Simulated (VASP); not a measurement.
Set up this calculation in VASP 6.6.1, as the native input.

```yaml
Task: band structure
Functional: RPBE
Potentials_or_basis: VASP PAW PBE potentials, release 64 (Ti_sv)
Cutoff: 550 eV
k_mesh: 26 × 26 × 26
Occupations: methfessel-paxton, width 0.05 eV
Spin: no spin polarisation
Tolerance_level: screening
Purpose: bands
Route: KPOINTS_OPT
Further_INCAR_settings: ALGO = Normal; EDIFF = 1e-07; NBANDS = 17
```

The structure of Ti lies in POSCAR:

```
Ti
1.0
    0.0000000000      2.0300000000      2.0300000000
    2.0300000000      0.0000000000      2.0300000000
    2.0300000000      2.0300000000      0.0000000000
Ti
1
Direct
    0.0000000000      0.0000000000      0.0000000000
```

This isn't the form of Ti at room conditions, which is hcp.

These files were run (other wordings do the same):

INCAR

```
SYSTEM = Ti
ALGO = Normal
EDIFF = 1E-7
ENCUT = 550
GGA = RP
GGA_COMPAT = .False.
ISMEAR = 1
LASPH = .True.
LCHARG = .False.
LMAXMIX = 4
LREAL = .False.
LWAVE = .False.
NBANDS = 17
NELM = 120
PREC = Accurate
SIGMA = 0.05
```

KPOINTS

```
Automatic mesh
0
Gamma
  26 26 26
  0 0 0
```

KPOINTS_OPT

```
path GXWKGLUWLK,UX
12
line-mode
reciprocal
 0.0000000000  0.0000000000  0.0000000000  G
 0.5000000000  0.0000000000  0.5000000000  X

 0.5000000000  0.0000000000  0.5000000000  X
 0.5000000000  0.2500000000  0.7500000000  W

 0.5000000000  0.2500000000  0.7500000000  W
 0.3750000000  0.3750000000  0.7500000000  K

 0.3750000000  0.3750000000  0.7500000000  K
 0.0000000000  0.0000000000  0.0000000000  G

 0.0000000000  0.0000000000  0.0000000000  G
 0.5000000000  0.5000000000  0.5000000000  L

 0.5000000000  0.5000000000  0.5000000000  L
 0.6250000000  0.2500000000  0.6250000000  U

 0.6250000000  0.2500000000  0.6250000000  U
 0.5000000000  0.2500000000  0.7500000000  W

 0.5000000000  0.2500000000  0.7500000000  W
 0.5000000000  0.5000000000  0.5000000000  L

 0.5000000000  0.5000000000  0.5000000000  L
 0.3750000000  0.3750000000  0.7500000000  K

 0.6250000000  0.2500000000  0.6250000000  U
 0.5000000000  0.0000000000  0.5000000000  X
```

Potentials or basis: VASP PAW PBE potentials, release 64 (Ti_sv).

Run with:

```console
$ cat potpaw_PBE.64/Ti_sv/POTCAR > POTCAR
$ mpirun -np 1 vasp_std > vasp.out
```

It gave:

```json
{
  "Pressure": "7.4 GPa",
  "Band gap along the path": "zero within the smearing"
}
```

Caveat: the cell stands under pressure; the PAW data sets were made with another functional, which shifts forces and pressure a little.

It took 120 s on 1 thread of AMD EPYC 9R45 96-Core Processor (Zen 5) (shared host), peak memory 0.3 GiB.
